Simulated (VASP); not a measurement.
Input of a VASP 6.6.1 run:

INCAR

```
SYSTEM = Pb
PREC = Accurate ; ENCUT = 500
EDIFF = 1E-7 ; ISMEAR = 1
SIGMA = 0.1 ; LREAL = .FALSE.
LASPH = .TRUE. ; NELM = 120
ALGO = Normal ; ISIF = 3
LWAVE = .FALSE. ; LCHARG = .FALSE.
GGA = PS ; IBRION = 2
NSW = 80 ; EDIFFG = -0.01
GGA_COMPAT = .FALSE. ; NELMIN = 4
```

Contents of KPOINTS:

```
regular mesh
0
G
  18 18 18
  0 0 0
```

Contents of POSCAR:

```
Pb
1.0
    0.0000000000      2.4750200000      2.4750200000
    2.4750200000      0.0000000000      2.4750200000
    2.4750200000      2.4750200000      0.0000000000
Pb
1
Direct
    0.0000000000      0.0000000000      0.0000000000
```

Potentials or basis: VASP PAW PBE potentials, release 64 (Pb_d).

Run with:

```console
$ cat potpaw_PBE.64/Pb_d/POTCAR > POTCAR
$ mpirun -np 1 vasp_std > vasp.out
```

Question: Predict the relaxed cell.

Answer: a = 3.485 Å, b = 3.485 Å, c = 3.485 Å, α = 60.00°, β = 60.00°, γ = 60.00°.

Question: Estimate the band gap on the k mesh.

Answer: Zero (bands 7 and 8 overlap by 9.10 eV).

Question: What does it give for the space group after relaxing (to 0.1 Å)?

Answer: Fm-3m (No. 225).

Question: Predict the relaxed volume.

Answer: 29.93 Å³/atom.

Final structure:
```yaml
crystal:
  lattice:
    - [0.00000, 2.46431, 2.46431]
    - [2.46431, 0.00000, 2.46431]
    - [2.46431, 2.46431, 0.00000]
  atoms:
    - { symbol: Pb, position: [0.00000, 0.00000, 0.00000] }
```

Caveat: the PAW data sets were made with another functional, which shifts forces and pressure a little; spin-orbit coupling is left out, which moves the levels of the heavy elements.

The PBEsol cell relaxation behind this took 2 min (wall time) on one MPI rank of Intel Xeon 8481C. The host was shared with other jobs.
